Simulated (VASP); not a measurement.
Input of a VASP 6.6.1 run:

The input POSCAR:

```
LaNiH3
1.0
    3.6470410000     -0.0061130000      0.1059150000
   -0.0061130000      3.5268680000     -0.0043450000
    0.1059150000     -0.0043450000      3.6296540000
Ni La H
1 1 3
Direct
    0.9949240000      0.0042100000      0.9715110000
    0.4669860000      0.5039890000      0.4905440000
    0.4753510000      0.9972100000      0.0401990000
    0.0025370000      0.5010060000      0.9633850000
    0.9780440000      0.9977310000      0.5074330000
```

File INCAR.step1:

```
SYSTEM = LaNiH3
PREC = Accurate
ENCUT = 660
ISMEAR = -1
SIGMA = 0.1
LREAL = .False.
LASPH = .True.
NELM = 200
NBANDS = 20
GGA = PE
ALGO = Normal
EDIFF = 1E-5
LWAVE = .True.
LCHARG = .False.
GGA_COMPAT = .False.
LMAXMIX = 6
```

Contents of INCAR.step2:

```
SYSTEM = LaNiH3
PREC = Accurate
ENCUT = 660
EDIFF = 1E-6
ISMEAR = -1
SIGMA = 0.1
LREAL = .False.
LASPH = .True.
NELM = 200
ALGO = Normal
ISIF = 2
LWAVE = .False.
LCHARG = .True.
METAGGA = R2SCAN
LMIXTAU = .True.
LELF = .True.
LVHAR = .True.
NBANDS = 20
ISTART = 1
GGA_COMPAT = .False.
LMAXMIX = 6
```

The input KPOINTS:

```
Automatic mesh
0
Gamma
  5 5 5
  0.5 0 0.5
```

Potentials or basis: VASP PAW PBE potentials, release 64 (Ni, La, H).

Run with:

```console
$ cat potpaw_PBE.64/Ni/POTCAR potpaw_PBE.64/La/POTCAR potpaw_PBE.64/H/POTCAR > POTCAR
$ cp INCAR.step1 INCAR
$ mpirun -np 1 vasp_std > vasp.out
$ cp INCAR.step2 INCAR
$ mpirun -np 1 vasp_std > vasp.out
```

**Question.** Predict the pressure.

**Answer.** 9.0 GPa.

**Question.** What does it give for the band gap on the k mesh?

**Answer.** Zero (bands 12 and 13 overlap by 0.65 eV).

**Question.** What does it give for the largest force?

**Answer.** 0.554 eV/Å.

Forces on the atoms (eV/Å):
```
Ni  -0.018 -0.034  0.126
La   0.429 -0.097  0.153
H    0.024  0.064 -0.525
H   -0.366  0.012  0.416
H   -0.070  0.055 -0.169
```

Caveat: the cell stands under pressure; the PAW data sets were made with another functional, which shifts forces and pressure a little; spin-orbit coupling is left out, which moves the levels of the heavy elements. Spin polarisation is off, so any magnetic state and its effect on volume and gap are missing.

Cost: the r2SCAN single point behind this (5 atoms in its input) took 5.2 min (wall time) on one MPI rank of Intel Xeon (Emerald Rapids). The host was shared, so the time is rough.
